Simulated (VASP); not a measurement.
# PtS2: single point with PBE+D3(BJ)

Slab: PtS2, a slab with vacuum.

```xyz
3
Lattice="3.5413 0.0000 0.0000 -1.7707 3.0669 0.0000 0.0000 0.0000 32.0000" Properties=species:S:1:pos:R:3 pbc="T T T"
Pt    0.0000    0.0000   16.0000
S     0.0000    2.0446   17.2419
S     1.7707    1.0223   14.7581
```

```
Program                : VASP 6.6.1
Task                   : single point
Functional             : PBE
Dispersion             : D3(BJ)
Potentials or basis    : VASP PAW PBE potentials, release 64 (Pt, S)
Cutoff                 : 400 eV
k mesh                 : 9 × 9 × 1
Occupations            : gaussian, width 0.02 eV
Spin                   : no spin polarisation
Dipole correction      : yes
Further INCAR settings : ALGO = Normal; EDIFF = 1e-06; NBANDS = 18; NELMDL = -8
```

```yaml
Largest_force: 0.040 eV/Å
Band_gap_on_the_k_mesh: 1.84 eV, indirect (least direct gap 1.92 eV)
Dispersion_energy_per_atom: -0.276 eV
```

Forces on the atoms (eV/Å):
```
Pt   0.000  0.000  0.000
S    0.000  0.000 -0.040
S    0.000  0.000  0.040
```

Levels at points of the mesh, in eV from the valence-band top:
```csv
k point,band 7,band 8,band 9,band 10,band 11,band 12,band 13,band 14,band 15,band 16
"(0.00, 0.00, 0.00)",-2.84,-0.80,-0.67,-0.20,-0.20,3.27,3.27,5.46,5.82,6.26
```

Wall time 99 s on 1 thread of Intel(R) Xeon(R) Platinum 8488C (Sapphire Rapids), with other jobs on the host, peak memory 0.35 GiB.

Caveat: spin-orbit coupling is left out, which moves the levels of the heavy elements.
